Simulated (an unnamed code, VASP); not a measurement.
# Two plane-wave programs on Te2Pd3Ru

```
Te Ru Pd
1.0
     3.93208    0.00000    0.00000
    -1.96604    3.40528    0.00000
     0.00000    0.00000    9.69990
Te Ru Pd
2 1 3
Cartesian
  0.0000 2.2702 6.4860
  1.9660 1.1351 3.2139
  0.0000 0.0000 0.0000
  0.0000 2.2702 1.6078
  1.9660 1.1351 8.0921
  0.0000 0.0000 4.8499
```

Change from the starting cell: species swapped into the InSn2Te3 type (P-3m1, No. 164).

Alike in both runs: task relaxation of cell and atoms; functional PBE; k mesh 6 × 6 × 2; occupations gaussian, width 0.1 eV; no spin polarisation.

```csv
,VASP,unnamed code
version,VASP 6.6.1,unnamed code
potentials or method,"VASP PAW PBE potentials, release 64 (Te, Ru_pv, Pd), cutoff 600 eV","scalar-relativistic, plane waves, PAW"
valence electrons in the cell,56,102
```

VASP gave:

| Item | Value |
| --- | --- |
| gap on the k mesh at the Fermi level, each at its own relaxed structure (eV) | none |
| relaxed volume (Å³/atom) | 17.91 |
| relaxed cell length with the largest relative difference (Å) | 5.797 |

Estimate the unnamed code's values.

gap on the k mesh at the Fermi level, each at its own relaxed structure (eV): none; relaxed volume (Å³/atom): 17.91; relaxed cell length with the largest relative difference (Å): 5.781.

A gap of «none» marks a metal or a gap that the smearing closes. VASP's potentials hold 56 valence electrons a cell and the unnamed code's 102, so a difference there can come from the potentials and not from the codes.

Spin-orbit coupling is off throughout. Noted on VASP's run: the volume moved by over 15 %.

Time and hardware:

|  | VASP | unnamed code |
| --- | --- | --- |
| wall time | not given | 64 s |
| run on | 1 core | 1 thread |
| processor | Intel Xeon 6975P-C (Granite Rapids) | Intel Xeon Platinum 8581C (Emerald Rapids) |
| launch command | `mpirun -np 1 vasp_std > vasp.out` | `dft run input.yaml --threads 1 --pin off --max-ram 2560MiB --backend cpu --events-out ev --progress --plain --runs-dir out` |

Each time is that of a single run on a host shared with other jobs, which can slow it. The unnamed code's time covers its whole relaxation, of 20 steps. The unnamed code was a development build.
